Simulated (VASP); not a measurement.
# Si6As (Pm-3m) in VASP: a series of runs

Si6As is run at these levels: PBE; tasks: single point.

Program: VASP 6.6.1. These are calculated values, not measurements. Logs are shortened: lines on timing, memory, paths and dates and some standing lists are left out, and cuts for length are marked.

### Step 1. The cell of the first run

The structure is cubic, space group Pm-3m (No. 221). Conventional cell: a = 5.994 Å, b = 5.994 Å, c = 5.994 Å, α = 90.00°, β = 90.00°, γ = 90.00°. Within 3.2 Å of Si (site symmetry 4mm) lie 5 Si at 2.46 to 2.50 Å. Within 6.0 Å of As (site symmetry m-3m) lie 24 Si at 4.41 Å and 6 As at 5.99 Å.

The cell was generated, and may not be a known phase.

### Step 2. Single point, PBE

INCAR

```
PREC = Accurate
ENCUT = 500
EDIFF = 1E-6
ISMEAR = 0
SIGMA = 0.2
LREAL = F
LASPH = T
NELM = 120
ALGO = Normal
ISIF = 2
LWAVE = F
LCHARG = T
GGA = PE
LELF = T
LVHAR = T
NBANDS = 24
GGA_COMPAT = F
```

KPOINTS

```
regular mesh
0
Gamma
  3 3 3
```

POSCAR

```
Si6As
1.0
    5.9940100960      0.0000000000      0.0000000000
    0.0000000000      5.9940100960      0.0000000000
    0.0000000000      0.0000000000      5.9940100960
Si As
6 1
Direct
    0.2050229436      0.5000000000      0.5000000000
    0.5000000000      0.2050229436      0.5000000000
    0.7949770564      0.5000000000      0.5000000000
    0.5000000000      0.7949770564      0.5000000000
    0.5000000000      0.5000000000      0.2050229436
    0.5000000000      0.5000000000      0.7949770564
    0.0000000000      0.0000000000      0.0000000000
```

Potentials or basis: VASP PAW PBE potentials, release 64 (Si, As).

Started as:

```console
> cat potpaw_PBE.64/Si/POTCAR potpaw_PBE.64/As/POTCAR > POTCAR
> mpirun -np 1 vasp_std > vasp.out
```

OUTCAR:

```text
PREC = Accurate
   ENCUT = 500
   EDIFF = 1E-6
   ISMEAR = 0
   LREAL = F
   LASPH = T
   NELM = 120
   ISIF = 2
   GGA = PE

 ion  position               nearest neighbor table
   1  0.205  0.500  0.500-   3 2.46   2 2.50   4 2.50   5 2.50   6 2.50
   2  0.500  0.205  0.500-   4 2.46   3 2.50   1 2.50   5 2.50   6 2.50
   3  0.795  0.500  0.500-   1 2.46   2 2.50   4 2.50   5 2.50   6 2.50
   4  0.500  0.795  0.500-   2 2.46   1 2.50   3 2.50   5 2.50   6 2.50
   5  0.500  0.500  0.205-   6 2.46   2 2.50   3 2.50   4 2.50   1 2.50
   6  0.500  0.500  0.795-   5 2.46   2 2.50   3 2.50   4 2.50   1 2.50
   7  0.000  0.000  0.000-

  LATTYP: Found a simple cubic cell.
 ALAT       =     5.9940100960

  Lattice vectors:

 A1 = (   5.9940100960,   0.0000000000,   0.0000000000)
 A2 = (   0.0000000000,   5.9940100960,   0.0000000000)
 A3 = (   0.0000000000,   0.0000000000,   5.9940100960)

Analysis of symmetry for initial positions (statically):
=====================================================================
 Subroutine PRICEL returns:
 Original cell was already a primitive cell.

 Routine SETGRP: Setting up the symmetry group for a
 simple cubic supercell.

 Subroutine GETGRP returns: Found 48 space group operations
 (whereof 48 operations were pure point group operations)
 out of a pool of 48 trial point group operations.

The static configuration has the point symmetry O_h .

Analysis of symmetry for dynamics (positions and initial velocities):
=====================================================================
 Subroutine PRICEL returns:
 Original cell was already a primitive cell.

 Routine SETGRP: Setting up the symmetry group for a
 simple cubic supercell.

 Subroutine GETGRP returns: Found 48 space group operations
 (whereof 48 operations were pure point group operations)
 out of a pool of 48 trial point group operations.

The dynamic configuration has the point symmetry O_h .

 Subroutine INISYM returns: Found 48 space group operations
 (whereof 48 operations are pure point group operations),
 and found     1 'primitive' translations

----------------------------------------------------------------------------------------

                                     Primitive cell

  volume of cell :     215.3537

  direct lattice vectors                    reciprocal lattice vectors
     5.994010096  0.000000000  0.000000000     0.166833219  0.000000000  0.000000000
     0.000000000  5.994010096  0.000000000     0.000000000  0.166833219  0.000000000
     0.000000000  0.000000000  5.994010096     0.000000000  0.000000000  0.166833219

  length of vectors
     5.994010096  5.994010096  5.994010096     0.166833219  0.166833219  0.166833219

  position of ions in fractional coordinates (direct lattice)
     0.205022944  0.500000000  0.500000000
     0.500000000  0.205022944  0.500000000
     0.794977056  0.500000000  0.500000000
     0.500000000  0.794977056  0.500000000
     0.500000000  0.500000000  0.205022944
     0.500000000  0.500000000  0.794977056
     0.000000000  0.000000000  0.000000000

  ion indices of the primitive-cell ions
   primitive index   ion index
                 1           1
                 2           2
                 3           3
                 4           4
                 5           5
                 6           6
                 7           7

----------------------------------------------------------------------------------------

 KPOINTS: regular mesh

Automatic generation of k-mesh.
 Grid dimensions read from file:
 generate k-points for:    3    3    3

 Generating k-lattice:

  Cartesian coordinates                     Fractional coordinates (reciprocal lattice)
     0.055611073  0.000000000  0.000000000     0.333333333  0.000000000  0.000000000
     0.000000000  0.055611073  0.000000000     0.000000000  0.333333333  0.000000000
     0.000000000  0.000000000  0.055611073     0.000000000  0.000000000  0.333333333

  Length of vectors
     0.055611073  0.055611073  0.055611073

  Shift w.r.t. Gamma in fractional coordinates (k-lattice)
     0.000000000  0.000000000  0.000000000

 Subroutine IBZKPT returns following result:
 ===========================================

 Found      4 irreducible k-points:

 Following reciprocal coordinates:
            Coordinates               Weight
  0.000000  0.000000  0.000000      1.000000
  0.333333  0.000000  0.000000      6.000000
  0.333333  0.333333  0.000000     12.000000
  0.333333  0.333333  0.333333      8.000000
   k-points           NKPTS =      4   k-points in BZ     NKDIM =      4   number of bands    NBANDS=     24
   number of dos      NEDOS =    301   number of ions     NIONS =      7
   total plane-waves  NPLWV = 110592
   dimension x,y,z NGX =    48 NGY =   48 NGZ =   48
   dimension x,y,z NGXF=    96 NGYF=   96 NGZF=   96
   ions per type =               6   1
   NGX,Y,Z   is equivalent  to a cutoff of  13.31, 13.31, 13.31 a.u.
   NGXF,Y,Z  is equivalent  to a cutoff of  26.63, 26.63, 26.63 a.u.
 SYSTEM =  unknown system
   PREC   = accura    normal or accurate (medium, high low for compatibility)
   ISTART =      0    job   : 0-new  1-cont  2-samecut
   ICHARG =      2    charge: 1-file 2-atom 10-const
   ISPIN  =      1    spin polarized calculation?
   LNONCOLLINEAR =      F non collinear calculations
   LSORBIT =      F    spin-orbit coupling
   LASPH  =      T    aspherical Exc in radial PAW
   ENCUT  =  500.0 eV  36.75 Ry    6.06 a.u.  10.93 10.93 10.93*2*pi/ulx,y,z
   NELM   =    120;   NELMIN=  2; NELMDL= -5     # of ELM steps
   EDIFF  = 0.1E-05   stopping-criterion for ELM
   LREAL  =      F    real-space projection
   EDIFFG = 0.1E-04   stopping-criterion for IOM
   NSW    =      0    number of steps for IOM
   IBRION =     -1    ionic relax: 0-MD 1-quasi-New 2-CG
   NFREE  =      0    steps in history (QN), initial steepest desc. (CG)
   ISIF   =      2    stress and relaxation
   ISYM   =      2    0-nonsym 1-usesym 2-fastsym
   POTIM  = 0.5000    time-step for ionic-motion
   TEBEG  =    0.0;   TEEND  =   0.0 temperature during run
   PSTRESS=    0.0 pullay stress
   NELECT =      29.0000    total number of electrons
   NUPDOWN=      -1.0000    fix difference up-down
   EMIN   =  10.00;   EMAX   =-10.00  energy-range for DOS
   EFERMI =   0.00;   METHOD = LEGACY
   ISMEAR =     0;   SIGMA  =   0.20  broadening in eV -4-tet -1-fermi 0-gaus
   EFERMI_NEDOS =   21; number of points for ismear=-14 and -15
   IALGO  =     38    algorithm
   IMIX   =      4    mixing-type and parameters
     AMIX     =   0.40;   BMIX     =  1.00
     AMIX_MAG =   1.60;   BMIX_MAG =  1.00
  volume/ion in A,a.u.               =      30.76       207.61
  Fermi-wavevector in a.u.,A,eV,Ry     =   0.839119  1.585704  9.580135  0.704120
  Thomas-Fermi vector in A             =   1.953285
   LORBIT       =      0    0 simple, 1 ext, 2 COOP (PROOUT), +10 PAW based schemes
   GGA     = PE    functional components
   LHFCALC =     F    Hartree Fock is set to
   AEXX    =    0.0000 exact exchange contribution
   IVDW    =     0    specifies the selected vdW correction
   LEPSILON=     F    determine dielectric tensor
   LRPA    =     F    only Hartree local field effects (RPA)
 non-spin polarized calculation
 Gauss-broadening in eV      SIGMA  =   0.20
  energy-cutoff  :      500.00
  volume of cell :      215.35
 maximum number of plane-waves:      5478
 NGX is ok and might be reduce to    48

 number of electron      29.0000001 magnetization

 Free energy of the ion-electron system (eV)
  ---------------------------------------------------
  ext. energy  EPLUGINS =         0.00000000
  ---------------------------------------------------
  free energy    TOTEN  =       -28.83082960 eV

  energy without entropy =      -28.61393017  energy(sigma->0) =      -28.72237988

 E-fermi :   2.3034     XC(G=0):  -7.7128

 val. band max:        2.2725051881   @ k =   0.3333   0.0000   0.0000
 cond. band min:       2.3138235242   @ k =   0.3333   0.0000   0.0000
 fundamental gap:      0.0413183361
 Fermi energy:         2.3033763234

 k-point     1 :       0.0000    0.0000    0.0000
  band No.  band energies     occupation
      1     -10.1221      2.00000
      2      -6.8709      2.00000
      3      -5.1257      2.00000
      4      -5.1257      2.00000
      5      -5.1257      2.00000
      6      -4.7564      2.00000
[... 16 lines left out ...]
     23       5.8732      0.00000
     24       6.5659      0.00000

 k-point     2 :       0.3333    0.0000    0.0000
  band No.  band energies     occupation
      1     -10.0028      2.00000
      2      -6.9646      2.00000
      3      -6.3519      2.00000
      4      -5.0779      2.00000
      5      -5.0779      2.00000
      6      -4.7439      2.00000
[... 16 lines left out ...]
     23       6.4774      0.00000
     24       6.4853      0.00000

 k-point     3 :       0.3333    0.3333    0.0000
  band No.  band energies     occupation
      1      -9.8790      2.00000
      2      -6.9174      2.00000
      3      -6.4702      2.00000
      4      -6.3410      2.00000
      5      -5.0315      2.00000
      6      -4.2905      2.00000
[... 16 lines left out ...]
     23       6.3583      0.00000
     24       6.4428      0.00000

 k-point     4 :       0.3333    0.3333    0.3333
  band No.  band energies     occupation
      1      -9.7481      2.00000
      2      -6.8800      2.00000
      3      -6.4398      2.00000
      4      -6.4398      2.00000
      5      -6.2894      2.00000
      6      -2.0964      2.00000
[... 16 lines left out ...]
     23       5.8461      0.00000
     24       6.7792      0.00000

------------------------ aborting loop because EDIFF is reached ----------------------------------------

  FORCE on cell =-STRESS in cart. coord.  units (eV):
  Direction    XX          YY          ZZ          XY          YZ          ZX
  --------------------------------------------------------------------------------------
  -------------------------------------------------------------------------------------
  Total       -0.0281840     -0.0281840     -0.0281840     -0.0000000      0.0000000     -0.0000000
  in kB       -0.2096817     -0.2096817     -0.2096817     -0.0000000      0.0000000     -0.0000000
  external PRESSURE =      -0.2096817 kB  Pullay stress =       0.0000000 kB

 VOLUME and BASIS-vectors are now :
 -----------------------------------------------------------------------------
  energy-cutoff  :      500.00
  volume of cell :      215.35
      direct lattice vectors                 reciprocal lattice vectors
     5.994010096  0.000000000  0.000000000     0.166833219  0.000000000  0.000000000
     0.000000000  5.994010096  0.000000000     0.000000000  0.166833219  0.000000000
     0.000000000  0.000000000  5.994010096     0.000000000  0.000000000  0.166833219

 POSITION                                       TOTAL-FORCE (eV/Angst)
 -----------------------------------------------------------------------------------
      1.22891      2.99701      2.99701         0.022465     -0.000000     -0.000000
      2.99701      1.22891      2.99701        -0.000000      0.022465      0.000000
      4.76510      2.99701      2.99701        -0.022465      0.000000      0.000000
      2.99701      4.76510      2.99701         0.000000     -0.022465      0.000000
      2.99701      2.99701      1.22891        -0.000000     -0.000000      0.022465
      2.99701      2.99701      4.76510         0.000000      0.000000     -0.022465
      0.00000      0.00000      0.00000         0.000000      0.000000      0.000000
 -----------------------------------------------------------------------------------
    total drift:                                0.000000      0.000000     -0.000000

  FREE ENERGIE OF THE ION-ELECTRON SYSTEM (eV)
  ---------------------------------------------------
  free  energy   TOTEN  =       -28.8308295970 eV

  energy  without entropy=      -28.6139301725  energy(sigma->0) =      -28.72237988
```

Run time: 39 s. Hardware: 1 thread of Intel Xeon 8481C, shared host; peak memory 0.3 GiB.

Results:

- Free energy: -28.8308 eV
- Pressure: 0.0 GPa
- Largest force: 0.022 eV/Å
- Band gap on the k mesh: zero (an odd number of electrons rules out a gap without spin polarisation)

Forces in eV/Å, atoms in the order of the input:
```
Si   0.022  0.000  0.000
Si   0.000  0.022  0.000
Si  -0.022  0.000  0.000
Si   0.000 -0.022  0.000
Si   0.000  0.000  0.022
Si   0.000  0.000 -0.022
As   0.000  0.000  0.000
```

Levels at points of the mesh, in eV from the Fermi level:
| k point | band 12 | band 13 | band 14 | band 15 | band 16 | band 17 |
| --- | --- | --- | --- | --- | --- | --- |
| (0.00, 0.00, 0.00) | -0.36 | -0.36 | -0.36 | 0.24 | 0.24 | 0.24 |

Caveat: an odd number of electrons without spin polarisation forces a metal; a magnetic or distorted state may lie lower.

(Continued in part 2 of 2.)

The gap in the log of VASP goes by the Fermi energy; the results here count the filled bands.